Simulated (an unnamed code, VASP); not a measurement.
**TaN: VASP beside the unnamed code**

Contents of POSCAR:

```
TaN
1.0
    2.8982924298      0.0000000000      0.0000000000
   -1.4491462149      2.5099948717      0.0000000000
    0.0000000000      0.0000000000      2.8440357641
Ta N
1 1
Direct
    0.0000000000      0.0000000000      0.5000000000
    0.6666666667      0.3333333333      0.0000000000
```

Contents of INCAR.step1:

```
ALGO = Normal ; EDIFF = 1E-5
ENCUT = 520 ; GGA = PE
ISIF = 2 ; ISMEAR = -1
LASPH = T ; LCHARG = F
LREAL = F ; LWAVE = T
NBANDS = 15 ; NELM = 60
PREC = Accurate ; SIGMA = 0.05
```

File INCAR.step2:

```
AEXX = 0.25 ; ALGO = Normal
EDIFF = 1E-7 ; ENCUT = 520
GGA = PE ; ISIF = 2
ISMEAR = -1 ; ISTART = 1
LASPH = T ; LCHARG = F
LHFCALC = T ; LREAL = F
LWAVE = F ; NBANDS = 15
NELM = 60 ; PREC = Accurate
PRECFOCK = Normal ; SIGMA = 0.05
```

KPOINTS

```
k-points
0
Gamma
  6 6 4
```

The input input.yaml:

```yaml
crystal:
  lattice:
    - [2.8982924298, 0.0, 0.0]
    - [-1.4491462149, 2.5099948717, 0.0]
    - [0.0, 0.0, 2.8440357641]
  atoms:
    - { symbol: Ta, position: [0.0, 0.0, 0.5] }
    - { symbol: "N", position: [0.6666666667, 0.3333333333, 0.0] }
hamiltonian:
  xc: pbe0
  pseudopotentials: { kind: paw }
kpoints:
  mp_grid: { grid: [6, 6, 4] }
scf:
  occupations: { method: fermi_dirac, width: 0.05 }
output:
  forces: true
  stress: true
  eigenvalues: true
```

Alike in both runs: task single point; functional PBE0; k mesh 6 × 6 × 4; occupations fermi-dirac, width 0.05 eV; no spin polarisation.

```csv
,VASP,unnamed code
version,VASP 6.6.1,unnamed code
potentials or method,"VASP PAW PBE potentials, release 64 (Ta_pv, N)",unnamed-code PAW
plane-wave cutoff (eV),520,420
valence electrons in the cell,16,18
```

|  | VASP | unnamed code | unnamed code less VASP |
| --- | --- | --- | --- |
| gap on the k mesh at the Fermi level (eV) | none | none | - |
| pressure (GPa) | 12.3 | 13.1 | +0.79 |
| traceless stress, the component that is largest in VASP (GPa) | 4.36 | 3.89 | -0.466 |

A gap of «none» marks a metal or a gap that the smearing closes. The functional is the same, so the differences come from potentials, cutoffs and numerics. VASP's potentials hold 16 valence electrons a cell and the unnamed code's 18, so a difference there can come from the potentials and not from the codes.

The k mesh is coarse, so the values compare programs but aren't converged. Neither program's run includes spin-orbit coupling.

Time and hardware:

|  | VASP | unnamed code |
| --- | --- | --- |
| wall time | not given | 8.2 s |
| run on | 1 core | 2 threads |
| processor | AMD EPYC 7R43 (Zen 3) | Intel Xeon Platinum 8488C (Sapphire Rapids) |
| launch command | `mpirun -np 1 vasp_std > vasp.out` | `dft run input.yaml --threads 2 --pin off --max-ram 5632MiB --backend cpu --events-out ev --progress --plain --runs-dir out` |

Each run was timed once on a host shared with other jobs, which can slow it. A time includes anything else that the run computed. The unnamed code was a development build. These times show the scale of the cost.
